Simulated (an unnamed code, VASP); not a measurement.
# Two plane-wave programs on Al4N

File INCAR:

```
ALGO     = Normal         # electronic algorithm
EDIFF    = 1E-7           # SCF threshold, eV
EDIFFG   = -0.01          # ionic threshold
ENCUT    = 600            # plane-wave cutoff, eV
GGA      = PE             # functional
IBRION   = 2              # ionic algorithm
ISIF     = 3              # what is computed and relaxed
ISMEAR   = 0              # smearing method
LASPH    = T              # aspherical terms in the spheres
LCHARG   = F              # write CHGCAR
LREAL    = F              # projectors in reciprocal space
LWAVE    = F              # write WAVECAR
NELM     = 100            # most SCF steps
NSW      = 100            # ionic steps
PREC     = Accurate       # precision mode
SIGMA    = 0.1            # smearing width, eV
```

File KPOINTS:

```
k-points
0
Gamma
  10 10 10
```

POSCAR

```
Al4N
1.0
    3.7604719457     -2.7296557620      0.0000000000
    3.7604719457      2.7296557620      0.0000000000
   -3.7255195797      0.0000000000      3.7524185937
Al N
4 1
Direct
    0.8174387865      0.8174387865      0.1442009752
    0.1825612135      0.1825612135      0.8557990248
    0.3273933882      0.3273933882      0.5071219109
    0.6726066118      0.6726066118      0.4928780891
    0.5000000000      0.5000000000      0.0000000000
```

Input for the unnamed code:

```yaml
crystal:
  lattice:
    - [3.7604719457, -2.729655762, 0.0]
    - [3.7604719457, 2.729655762, 0.0]
    - [-3.7255195797, 0.0, 3.7524185937]
  atoms:
    - { symbol: Al, position: [0.8174387865, 0.8174387865, 0.1442009752] }
    - { symbol: Al, position: [0.1825612135, 0.1825612135, 0.8557990248] }
    - { symbol: Al, position: [0.3273933882, 0.3273933882, 0.5071219109] }
    - { symbol: Al, position: [0.6726066118, 0.6726066118, 0.4928780891] }
    - { symbol: "N", position: [0.5, 0.5, 0.0] }
basis:
  ecutwfc: 420
kpoints:
  mp_grid: { grid: [10, 10, 10] }
hamiltonian:
  xc: pbe
scf:
  occupations: { method: gaussian, width: 0.1 }
output:
  forces: true
  stress: true
  eigenvalues: true
  write_density: true
  write_potential: true
  elf: true
  volumetric_format: npy
relax:
  adjacent_minimum: "off"
  f_tol: 0.01
  max_steps: 80
  cell: { stress_tol: 0.05 }
```

Alike in both runs: task relaxation of cell and atoms; functional PBE; k mesh 10 × 10 × 10; occupations gaussian, width 0.1 eV; no spin polarisation.

|  | VASP | unnamed code |
| --- | --- | --- |
| version | VASP 6.6.1 | unnamed code |
| potentials or method | VASP PAW PBE potentials, release 64 (Al, N), cutoff 600 eV | scalar-relativistic, plane waves, PAW |
| valence electrons in the cell | 17 | 17 |

The unnamed code gave:

- gap on the k mesh at the Fermi level, each at its own relaxed structure (eV): none
- relaxed volume (Å³/atom): 15.47
- relaxed cell length with the largest relative difference (Å): 5.283

What did VASP give for the same quantities?

gap on the k mesh at the Fermi level, each at its own relaxed structure (eV): none; relaxed volume (Å³/atom): 15.46; relaxed cell length with the largest relative difference (Å): 5.280.

A gap of «none» marks a metal or a gap that the smearing closes.

Cost of the runs:

- unnamed code: 240 s of wall time on 1 thread of an Intel Xeon at 2.5 GHz (Skylake/Cascade Lake), started by `dft run input.yaml --threads 1 --pin off --max-ram 2560MiB --backend cpu --events-out ev --progress --plain --runs-dir out`.

Each time is that of a single run on a host shared with other jobs, which can slow it. The unnamed code's time covers its whole relaxation, of 6 steps. The unnamed code was a development build. These times show the scale of the cost.
